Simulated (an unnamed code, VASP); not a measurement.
## Cd3Se2: VASP beside the unnamed code

The input INCAR:

```
PREC     = Accurate       # precision mode
ENCUT    = 520            # plane-wave cutoff, eV
EDIFF    = 1E-6           # SCF threshold, eV
ISMEAR   = 0              # smearing method
SIGMA    = 0.1            # smearing width, eV
LREAL    = False          # projectors in reciprocal space
LASPH    = True           # aspherical terms in the spheres
NELM     = 80             # most SCF steps
ALGO     = Normal         # electronic algorithm
ISIF     = 2              # what is computed and relaxed
LWAVE    = False          # write WAVECAR
LCHARG   = False          # write CHGCAR
GGA      = PE             # functional
NBANDS   = 32             # bands
```

Contents of KPOINTS:

```
regular mesh
0
Gamma
  6 6 4
```

POSCAR

```
Cd3Se2
1.0
    4.4790867375      0.0000000000      0.0000000000
   -2.2395433687      3.8790029004      0.0000000000
    0.0000000000      0.0000000000      6.9687313961
Cd Se
3 2
Direct
    0.0000000000      0.0000000000      0.0000000000
    0.3333333333      0.6666666667      0.6450000000
    0.6666666667      0.3333333333      0.3550000000
    0.3333333333      0.6666666667      0.2450000000
    0.6666666667      0.3333333333      0.7550000000
```

Input for the unnamed code:

```yaml
crystal:
  lattice:
    - [4.4790867375, 0.0, 0.0]
    - [-2.2395433687, 3.8790029004, 0.0]
    - [0.0, 0.0, 6.9687313961]
  atoms:
    - { symbol: Cd, position: [0.0, 0.0, 0.0] }
    - { symbol: Cd, position: [0.3333333333, 0.6666666667, 0.645] }
    - { symbol: Cd, position: [0.6666666667, 0.3333333333, 0.355] }
    - { symbol: Se, position: [0.3333333333, 0.6666666667, 0.245] }
    - { symbol: Se, position: [0.6666666667, 0.3333333333, 0.755] }
basis:
  ecutwfc: 420
kpoints:
  mp_grid: { grid: [6, 6, 4] }
hamiltonian:
  xc: pbe
scf:
  occupations: { method: gaussian, width: 0.1 }
  lower_state_search: "off"
output:
  forces: true
  stress: true
  eigenvalues: true
```

Alike in both runs: task single point; functional PBE; k mesh 6 × 6 × 4; occupations gaussian, width 0.1 eV; no spin polarisation.

```csv
,VASP,unnamed code
version,VASP 6.6.1,unnamed code
potentials or method,"VASP PAW PBE potentials, release 64 (Cd, Se)","scalar-relativistic, plane waves, PAW"
plane-wave cutoff (eV),520,420
valence electrons in the cell,48,92
```

|  | VASP | unnamed code | unnamed code less VASP |
| --- | --- | --- | --- |
| gap on the k mesh at the Fermi level (eV) | none | none | - |
| pressure (GPa) | 6.6 | 6.2 | -0.35 |
| traceless stress, the component that is largest in VASP (GPa) | 0.53 | 0.57 | +0.031 |
| rms of the force components (eV/Å) | 0.102 | 0.090 | -0.0120 |

Atom by atom the forces differ by 0.013 eV/Å (rms over components). A gap of «none» marks a metal or a gap that the smearing closes. VASP's potentials hold 48 valence electrons a cell and the unnamed code's 92, so a difference there can come from the potentials and not from the codes.

How long it took:

|  | VASP | unnamed code |
| --- | --- | --- |
| wall time | not given | 6.7 s |
| run on | 1 core | 1 thread |
| processor | Intel Xeon 6975P-C (Granite Rapids) | Arm Neoverse V2 |
| launch command | `mpirun -np 1 vasp_std > vasp.out` | `dft run input.yaml --threads 1 --pin off --max-ram 2560MiB --backend cpu --events-out ev --progress --plain --runs-dir out` |

Each run was timed once on a host shared with other jobs, which can slow it. A run may also have computed things that aren't shown. The unnamed code was a development build. These times show the scale of the cost.
